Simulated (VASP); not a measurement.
Input of a VASP 6.6.1 run:

Contents of INCAR:

```
SYSTEM = HgTe
PREC = Accurate
ENCUT = 520
EDIFF = 1E-6
ISMEAR = -1
SIGMA = 0.05
LREAL = .False.
LASPH = .True.
NELM = 100
ALGO = Normal
ISIF = 2
LWAVE = .False.
LCHARG = .False.
GGA = RE
NBANDS = 16
```

KPOINTS

```
regular mesh
0
Gamma
  4 4 4
  0 0 0
```

Contents of POSCAR:

```
HgTe
1.0
    0.0000000000      3.2145000000      3.2145000000
    3.2145000000      0.0000000000      3.2145000000
    3.2145000000      3.2145000000      0.0000000000
Hg Te
1 1
Direct
    0.0000000000      0.0000000000      0.0000000000
    0.7500000000      0.7500000000      0.7500000000
```

Potentials or basis: VASP PAW PBE potentials, release 64 (Hg, Te).

The run is started by

```bash
$ cat potpaw_PBE.64/Hg/POTCAR potpaw_PBE.64/Te/POTCAR > POTCAR
$ mpirun -np 1 vasp_std > vasp.out
```

**Question.** What does it give for the band gap on the k mesh?

**Answer.** Zero (filled and empty bands touch).

**Question.** What does it give for the pressure?

**Answer.** 6.3 GPa.

Caveat: the k points lie up to 0.42 Å⁻¹ apart; semilocal functionals underestimate gaps, and a narrow one can read as zero; the PAW data sets were made with another functional, which shifts forces and pressure a little; spin-orbit coupling is left out, which moves the levels of the heavy elements.

The revPBE single point behind this (2 atoms in its input) needed 12 s (wall time) on one MPI rank of Intel Xeon Platinum 8259CL (Skylake/Cascade Lake). The host was shared, so the time is rough.
